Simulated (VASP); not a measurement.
# Al3InAs4 (P-43m) in VASP: relaxation of cell and atoms with PBE

Aim: the relaxation of cell and atoms of Al3InAs4 with PBE.

Program: VASP 6.6.1. These are calculated values, not measurements. Logs are shortened: lines on timing, memory, paths and dates and some standing lists are left out, and cuts for length are marked.

## (1) The cell of the first run

It takes space group P-43m (No. 215, cubic). Conventional cell: a = 5.516 Å, b = 5.516 Å, c = 5.516 Å, α = 90.00°, β = 90.00°, γ = 90.00°. Al (site symmetry -42m) has 4 As at 2.39 Å within 3.2 Å. In (site symmetry -43m) has 4 As at 2.39 Å within 3.2 Å. As (site symmetry 3m) has 3 Al at 2.39 Å and 1 In at 2.39 Å within 3.2 Å.

## (2) Relaxation of cell and atoms, PBE

INCAR reads:

```
SYSTEM = Al3InAs4
PREC     = Accurate       ! precision mode
ENCUT    = 510            ! plane-wave cutoff, eV
EDIFF    = 1E-7           ! SCF threshold, eV
ISMEAR   = 0              ! smearing method
SIGMA    = 0.1            ! smearing width, eV
LREAL    = .False.        ! projectors in reciprocal space
LASPH    = .True.         ! aspherical terms in the spheres
NELM     = 120            ! most SCF steps
ALGO     = Normal         ! electronic algorithm
ISIF     = 3              ! what is computed and relaxed
LWAVE    = .False.        ! write WAVECAR
LCHARG   = .False.        ! write CHGCAR
GGA      = PE             ! functional
IBRION   = 2              ! ionic algorithm
NSW      = 90             ! ionic steps
EDIFFG   = -0.04          ! ionic threshold
GGA_COMPAT= .False.      
NELMIN   = 4
```

KPOINTS reads:

```
Automatic mesh
0
Gamma
  4 4 4
  0 0 0
```

POSCAR reads:

```
Al3InAs4
1.0
    5.5161760600      0.0000000000      0.0000000000
    0.0000000000      5.5161760600      0.0000000000
    0.0000000000      0.0000000000      5.5161760600
Al In As
3 1 4
Direct
    0.5000000000      0.0000000000      0.0000000000
    0.0000000000      0.0000000000      0.5000000000
    0.0000000000      0.5000000000      0.0000000000
    0.5000000000      0.5000000000      0.5000000000
    0.7500000000      0.2500000000      0.7500000000
    0.7500000000      0.7500000000      0.2500000000
    0.2500000000      0.2500000000      0.2500000000
    0.2500000000      0.7500000000      0.7500000000
```

Potentials or basis: VASP PAW PBE potentials, release 64 (Al, In_d, As_d).

Command:

```bash
$ cat potpaw_PBE.64/Al/POTCAR potpaw_PBE.64/In_d/POTCAR potpaw_PBE.64/As_d/POTCAR > POTCAR
$ mpirun -np 1 vasp_std > vasp.out
```

OUTCAR:

```text
SYSTEM = Al3InAs4
   PREC = Accurate
   ENCUT = 510
   EDIFF = 1E-7
   ISMEAR = 0
   LREAL = .False.
   LASPH = .True.
   NELM = 120
   ISIF = 3
   GGA = PE
   IBRION = 2
   NSW = 90
   EDIFFG = -0.04
   NELMIN = 4

 ion  position               nearest neighbor table
   1  0.500  0.000  0.000-   5 2.39   6 2.39   7 2.39   8 2.39
   2  0.000  0.000  0.500-   5 2.39   6 2.39   7 2.39   8 2.39
   3  0.000  0.500  0.000-   5 2.39   6 2.39   7 2.39   8 2.39
   4  0.500  0.500  0.500-   5 2.39   6 2.39   7 2.39   8 2.39
   5  0.750  0.250  0.750-   1 2.39   2 2.39   3 2.39   4 2.39
   6  0.750  0.750  0.250-   1 2.39   2 2.39   3 2.39   4 2.39
   7  0.250  0.250  0.250-   1 2.39   2 2.39   3 2.39   4 2.39
   8  0.250  0.750  0.750-   1 2.39   2 2.39   3 2.39   4 2.39

  LATTYP: Found a simple cubic cell.
 ALAT       =     5.5161760600

  Lattice vectors:

 A1 = (   5.5161760600,   0.0000000000,   0.0000000000)
 A2 = (   0.0000000000,   5.5161760600,   0.0000000000)
 A3 = (   0.0000000000,   0.0000000000,   5.5161760600)

Analysis of symmetry for initial positions (statically):
=====================================================================
 Subroutine PRICEL returns:
 Original cell was already a primitive cell.

 Routine SETGRP: Setting up the symmetry group for a
 simple cubic supercell.

 Subroutine GETGRP returns: Found 24 space group operations
 (whereof 24 operations were pure point group operations)
 out of a pool of 48 trial point group operations.

The static configuration has the point symmetry T_d .

Analysis of symmetry for dynamics (positions and initial velocities):
=====================================================================
 Subroutine PRICEL returns:
 Original cell was already a primitive cell.

 Routine SETGRP: Setting up the symmetry group for a
 simple cubic supercell.

 Subroutine GETGRP returns: Found 24 space group operations
 (whereof 24 operations were pure point group operations)
 out of a pool of 48 trial point group operations.

The dynamic configuration has the point symmetry T_d .

 Subroutine INISYM returns: Found 24 space group operations
 (whereof 24 operations are pure point group operations),
 and found     1 'primitive' translations

----------------------------------------------------------------------------------------

                                     Primitive cell

  volume of cell :     167.8473

  direct lattice vectors                    reciprocal lattice vectors
     5.516176060  0.000000000  0.000000000     0.181285004  0.000000000  0.000000000
     0.000000000  5.516176060  0.000000000     0.000000000  0.181285004  0.000000000
     0.000000000  0.000000000  5.516176060     0.000000000  0.000000000  0.181285004

[... 67 lines left out ...]
   ions per type =               3   1   4
   NGX,Y,Z   is equivalent  to a cutoff of  12.66, 12.66, 12.66 a.u.
   NGXF,Y,Z  is equivalent  to a cutoff of  25.32, 25.32, 25.32 a.u.
 SYSTEM =  Al3InAs4
   PREC   = accura    normal or accurate (medium, high low for compatibility)
   ISTART =      0    job   : 0-new  1-cont  2-samecut
   ICHARG =      2    charge: 1-file 2-atom 10-const
   ISPIN  =      1    spin polarized calculation?
   LNONCOLLINEAR =      F non collinear calculations
   LSORBIT =      F    spin-orbit coupling
   LASPH  =      T    aspherical Exc in radial PAW
   ENCUT  =  510.0 eV  37.48 Ry    6.12 a.u.  10.16 10.16 10.16*2*pi/ulx,y,z
   NELM   =    120;   NELMIN=  4; NELMDL= -5     # of ELM steps
   EDIFF  = 0.1E-06   stopping-criterion for ELM
   LREAL  =      F    real-space projection
   EDIFFG = -.4E-01   stopping-criterion for IOM
   NSW    =     90    number of steps for IOM
   IBRION =      2    ionic relax: 0-MD 1-quasi-New 2-CG
   NFREE  =      1    steps in history (QN), initial steepest desc. (CG)
   ISIF   =      3    stress and relaxation
   ISYM   =      2    0-nonsym 1-usesym 2-fastsym
   POTIM  = 0.5000    time-step for ionic-motion
   TEBEG  =    0.0;   TEEND  =   0.0 temperature during run
   PSTRESS=    0.0 pullay stress
   NELECT =      82.0000    total number of electrons
   NUPDOWN=      -1.0000    fix difference up-down
   EMIN   =  10.00;   EMAX   =-10.00  energy-range for DOS
   EFERMI =   0.00;   METHOD = LEGACY
   ISMEAR =     0;   SIGMA  =   0.10  broadening in eV -4-tet -1-fermi 0-gaus
   EFERMI_NEDOS =   21; number of points for ismear=-14 and -15
   IALGO  =     38    algorithm
   IMIX   =      4    mixing-type and parameters
     AMIX     =   0.40;   BMIX     =  1.00
     AMIX_MAG =   1.60;   BMIX_MAG =  1.00
  volume/ion in A,a.u.               =      20.98       141.59
  Fermi-wavevector in a.u.,A,eV,Ry     =   1.289361  2.436540 22.619044  1.662453
  Thomas-Fermi vector in A             =   2.421259
   LORBIT       =      0    0 simple, 1 ext, 2 COOP (PROOUT), +10 PAW based schemes
   GGA     = PE    functional components
   LHFCALC =     F    Hartree Fock is set to
   AEXX    =    0.0000 exact exchange contribution
   IVDW    =     0    specifies the selected vdW correction
   LEPSILON=     F    determine dielectric tensor
   LRPA    =     F    only Hartree local field effects (RPA)
 conjugate gradient relaxation of ions
 non-spin polarized calculation
 Gauss-broadening in eV      SIGMA  =   0.10
  energy-cutoff  :      510.00
  volume of cell :      167.85
 maximum number of plane-waves:      4428
 NGX is ok and might be reduce to    42

--------------------------------------- Ionic step        1  -------------------------------------------

 number of electron      82.0000126 magnetization

 Free energy of the ion-electron system (eV)
  ---------------------------------------------------
  ext. energy  EPLUGINS =         0.00000000
  ---------------------------------------------------
  free energy    TOTEN  =       -34.13631006 eV

  energy without entropy =      -34.13631006  energy(sigma->0) =      -34.13631006

 E-fermi :   5.0194     XC(G=0):  -9.9570

 val. band max:        4.4918091977   @ k =   0.0000   0.0000   0.0000
 cond. band min:       5.7463519752   @ k =   0.0000   0.0000   0.0000
 fundamental gap:      1.2545427775
 Fermi energy:         5.0193717517

 k-point     1 :       0.0000    0.0000    0.0000
  band No.  band energies     occupation
      1     -30.1602      2.00000
      2     -30.1576      2.00000
      3     -30.1576      2.00000
      4     -30.1576      2.00000
      5     -30.1388      2.00000
      6     -30.1388      2.00000
[... 760 lines left out ...]
--------------------------------------- Ionic step        7  -------------------------------------------

 number of electron      82.0000130 magnetization

 Free energy of the ion-electron system (eV)
  ---------------------------------------------------
  ext. energy  EPLUGINS =         0.00000000
  ---------------------------------------------------
  free energy    TOTEN  =       -35.84793122 eV

  energy without entropy =      -35.84793122  energy(sigma->0) =      -35.84793122

 E-fermi :   3.4829     XC(G=0):  -9.2062

 val. band max:        2.9643025888   @ k =   0.0000   0.0000   0.0000
 cond. band min:       4.1113918996   @ k =   0.0000   0.0000   0.0000
 fundamental gap:      1.1470893107
 Fermi energy:         3.4828566904

 k-point     1 :       0.0000    0.0000    0.0000
  band No.  band energies     occupation
      1     -31.5420      2.00000
      2     -31.5408      2.00000
      3     -31.5408      2.00000
      4     -31.5408      2.00000
      5     -31.5319      2.00000
      6     -31.5319      2.00000
[... 544 lines left out ...]
  FREE ENERGIE OF THE ION-ELECTRON SYSTEM (eV)
  ---------------------------------------------------
  free  energy   TOTEN  =       -35.8479312203 eV

  energy  without entropy=      -35.8479312203  energy(sigma->0) =      -35.84793122

 reached required accuracy - stopping structural energy minimisation
```

OSZICAR:

```text
N       E                     dE             d eps       ncg     rms          rms(c)
DAV:   1     0.100359672071E+04    0.10036E+04   -0.33449E+04  1396   0.704E+03
DAV:   2     0.176664258027E+03   -0.82693E+03   -0.79401E+03   980   0.157E+03
DAV:   3    -0.125793765045E+02   -0.18924E+03   -0.18301E+03  1004   0.269E+02
DAV:   4    -0.344100844320E+02   -0.21831E+02   -0.21417E+02  1161   0.983E+01
[... 80 lines left out ...]
DAV:   5    -0.358479360987E+02    0.88717E-04   -0.37824E-04  1265   0.227E-01    0.573E-02
DAV:   6    -0.358479351928E+02    0.90591E-06   -0.29238E-05  1274   0.399E-02    0.169E-02
DAV:   7    -0.358479307741E+02    0.44186E-05   -0.64173E-06  1285   0.276E-02    0.221E-03
DAV:   8    -0.358479313002E+02   -0.52605E-06   -0.51211E-07   990   0.729E-03    0.701E-04
DAV:   9    -0.358479312203E+02    0.79886E-07   -0.34815E-08   609   0.208E-03
   7 F= -.35847931E+02 E0= -.35847931E+02  d E =-.146770E-02
```

CONTCAR:

```text
Al3InAs4
   1.00000000000000
     5.8386159487831382    0.0000000000000000   -0.0000000000000000
     0.0000000000000000    5.8386159487831382   -0.0000000000000000
     0.0000000000000000   -0.0000000000000000    5.8386159487831382
  Al              In              As
     3     1     4
Direct
     0.5000000000000000    0.0000000000000000    0.0000000000000000
     1.0000000000000000    0.0000000000000000    0.5000000000000000
     1.0000000000000000    0.5000000000000000    0.0000000000000000
     0.5000000000000000    0.5000000000000000    0.5000000000000000
     0.7609498301744727    0.2390501698255274    0.7609498301744727
     0.7609498301744727    0.7609498301744727    0.2390501698255274
     0.2390501698255274    0.2390501698255274    0.2390501698255274
     0.2390501698255274    0.7609498301744727    0.7609498301744727

  0.00000000E+00  0.00000000E+00  0.00000000E+00
  0.00000000E+00  0.00000000E+00  0.00000000E+00
  0.00000000E+00  0.00000000E+00  0.00000000E+00
  0.00000000E+00  0.00000000E+00  0.00000000E+00
  0.00000000E+00  0.00000000E+00  0.00000000E+00
  0.00000000E+00  0.00000000E+00  0.00000000E+00
  0.00000000E+00  0.00000000E+00  0.00000000E+00
  0.00000000E+00  0.00000000E+00  0.00000000E+00
```

It took 9.1 min on 1 thread of Intel Xeon Platinum 8375C at 2.90GHz (Ice Lake), shared host; peak memory 0.3 GiB.

What came out:

| Quantity | Value |
| --- | --- |
| Free energy | -35.8479 eV |
| Relaxed volume | 24.88 Å³/atom |
| Relaxed cell | a = 5.839 Å, b = 5.839 Å, c = 5.839 Å, α = 90.00°, β = 90.00°, γ = 90.00° |
| Space group after relaxing (to 0.1 Å) | P-43m (No. 215) |
| Energy gained by relaxing | 214.0 meV/atom |
| Ionic steps | 7 |
| Pressure after relaxing | -0.2 GPa |
| Band gap on the k mesh | 1.15 eV |

The path:
```
step  energy change (eV)  largest force (eV/Å)  pressure (GPa)  volume (Å³)
   1              0.0000                2.1312           16.35       167.85
   2             -1.1457                0.0609           -5.99       225.43
   3             -1.6712                0.4496           -0.61       200.94
   4             -1.6711                0.4698           -0.38       200.24
   5             -1.7022                0.2361            0.02       198.67
   6             -1.7102                0.0433            0.39       197.37
   7             -1.7116                0.0165           -0.15       199.04
```

Final structure:
```
CELL_PARAMETERS angstrom
5.83862 0.00000 0.00000
0.00000 5.83862 0.00000
0.00000 0.00000 5.83862
ATOMIC_POSITIONS crystal
Al 0.50000 0.00000 0.00000
Al 0.00000 0.00000 0.50000
Al 0.00000 0.50000 0.00000
In 0.50000 0.50000 0.50000
As 0.76095 0.23905 0.76095
As 0.76095 0.76095 0.23905
As 0.23905 0.23905 0.23905
As 0.23905 0.76095 0.76095
```

Caveat: the volume moved by over 15 % at a fixed basis, so the end points are rough; spin-orbit coupling is left out, which moves the levels of the heavy elements.
